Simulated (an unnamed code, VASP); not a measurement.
# Two plane-wave programs on SiB2

Contents of INCAR:

```
SYSTEM = SiB2
PREC = Accurate ; ENCUT = 600
EDIFF = 1E-6 ; ISMEAR = 0
SIGMA = 0.1 ; LREAL = .FALSE.
LASPH = .TRUE. ; NELM = 60
ALGO = Normal ; ISIF = 3
LWAVE = .FALSE. ; LCHARG = .FALSE.
GGA = PE ; IBRION = 2
NSW = 100 ; EDIFFG = -0.01
```

The input KPOINTS:

```
Automatic mesh
0
G
  12 12 4
  0 0 0
```

Contents of POSCAR:

```
SiB2
1.0
    2.9746487628      0.0000000000      0.0000000000
   -1.4873243814      2.5761213959      0.0000000000
    0.0000000000      0.0000000000      7.4215090360
Si B
2 4
Direct
    0.3333333333      0.6666666667      0.2500000000
    0.6666666667      0.3333333333      0.7500000000
    0.3333333333      0.6666666667      0.9761933612
    0.6666666667      0.3333333333      0.0238066388
    0.6666666667      0.3333333333      0.4761933612
    0.3333333333      0.6666666667      0.5238066388
```

Input for the unnamed code:

```yaml
crystal:
  lattice:
    - [2.9746487628, 0.0, 0.0]
    - [-1.4873243814, 2.5761213959, 0.0]
    - [0.0, 0.0, 7.421509036]
  atoms:
    - { symbol: Si, position: [0.3333333333, 0.6666666667, 0.25] }
    - { symbol: Si, position: [0.6666666667, 0.3333333333, 0.75] }
    - { symbol: B, position: [0.3333333333, 0.6666666667, 0.9761933612] }
    - { symbol: B, position: [0.6666666667, 0.3333333333, 0.0238066388] }
    - { symbol: B, position: [0.6666666667, 0.3333333333, 0.4761933612] }
    - { symbol: B, position: [0.3333333333, 0.6666666667, 0.5238066388] }
basis:
  ecutwfc: 420
kpoints:
  mp_grid: { grid: [12, 12, 4] }
hamiltonian:
  xc: pbe
scf:
  occupations: { method: gaussian, width: 0.1 }
output:
  forces: true
  stress: true
  eigenvalues: true
relax:
  adjacent_minimum: "off"
  f_tol: 0.01
  max_steps: 80
  cell: { stress_tol: 0.05 }
```

Alike in both runs: task relaxation of cell and atoms; functional PBE; k mesh 12 × 12 × 4; occupations gaussian, width 0.1 eV; no spin polarisation.

|  | VASP | unnamed code |
| --- | --- | --- |
| version | VASP 6.6.1 | unnamed code |
| potentials or method | VASP PAW PBE potentials, release 64 (Si, B) | scalar-relativistic, plane waves, PAW |
| plane-wave cutoff (eV) | 600 | 420 |
| valence electrons in the cell | 20 | 20 |

|  | VASP | unnamed code | unnamed code less VASP |
| --- | --- | --- | --- |
| gap on the k mesh at the Fermi level, each at its own relaxed structure (eV) | none | none | - |
| relaxed volume (Å³/atom) | 9.34 | 9.34 | +0.003 |
| relaxed length of the cell vector where the two differ most in proportion (Å) | 7.269 | 7.272 | +0.0026 |

A gap of «none» marks a metal or a gap that the smearing closes.

Run times:

- unnamed code: 56 s of wall time on 1 thread of an Intel Xeon at 2.5 GHz (Skylake/Cascade Lake), started by `dft run input.yaml --threads 1 --pin off --max-ram 2560MiB --backend cpu --events-out ev --progress --plain --runs-dir out`.

Each run was timed once on a shared host, so it is rough. The unnamed code's time covers its whole relaxation, of 9 steps. The unnamed code was a development build.
